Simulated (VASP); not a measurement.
Here is a VASP 6.6.1 calculation.

File INCAR:

```
SYSTEM = SiC
PREC = Accurate
ENCUT = 600
EDIFF = 1E-6
ISMEAR = 0
SIGMA = 0.02
LREAL = .FALSE.
LASPH = .TRUE.
NELM = 120
ALGO = Normal
ISIF = 2
LWAVE = .FALSE.
LCHARG = .FALSE.
GGA = PS
NBANDS = 11
GGA_COMPAT = .FALSE.
```

File KPOINTS:

```
regular mesh
0
G
  10 10 10
  0 0 0
```

Contents of POSCAR:

```
SiC
1.0
    0.0000000000      2.1784203317      2.1784203317
    2.1784203317      0.0000000000      2.1784203317
    2.1784203317      2.1784203317      0.0000000000
Si C
1 1
Direct
    0.0000000000      0.0000000000      0.0000000000
    0.2500000000      0.2500000000      0.2500000000
```

Potentials or basis: VASP PAW PBE potentials, release 64 (Si, C).

Run with:

```bash
$ cat potpaw_PBE.64/Si/POTCAR potpaw_PBE.64/C/POTCAR > POTCAR
$ mpirun -np 1 vasp_std > vasp.out
```

(1) Predict the band gap on the k mesh.

(2) Estimate the pressure.

## Answers

(1) 1.23 eV (least direct gap 4.44 eV).

(2) 0.2 GPa.

Caveat: the PAW data sets were made with another functional, which shifts forces and pressure a little.

**What was measured.**

From “Insight into the structural, elastic and electronic properties of a new orthorhombic 6O-SiC polytype”, 2020, pmc:7200658, for a bulk crystal of SiC: band gap 2.4 eV (indirect).

Against the measured gap of SiC, 2.4 eV (indirect; quoted in “Insight into the structural, elastic and electronic properties of a new orthorhombic 6O-SiC polytype”, 2020, pmc:7200658), the calculated 1.23 eV is off by -1.17 eV. The value is that of PBEsol on a finite k mesh, which can miss the band edges, without temperature or zero-point motion. Semilocal functionals fall short of measured gaps as a rule.

The PBEsol single point behind this (2 atoms in its input) took 13 s of wall time on one MPI rank of Intel Xeon Platinum 8259CL (Skylake/Cascade Lake). The host was shared with other jobs.
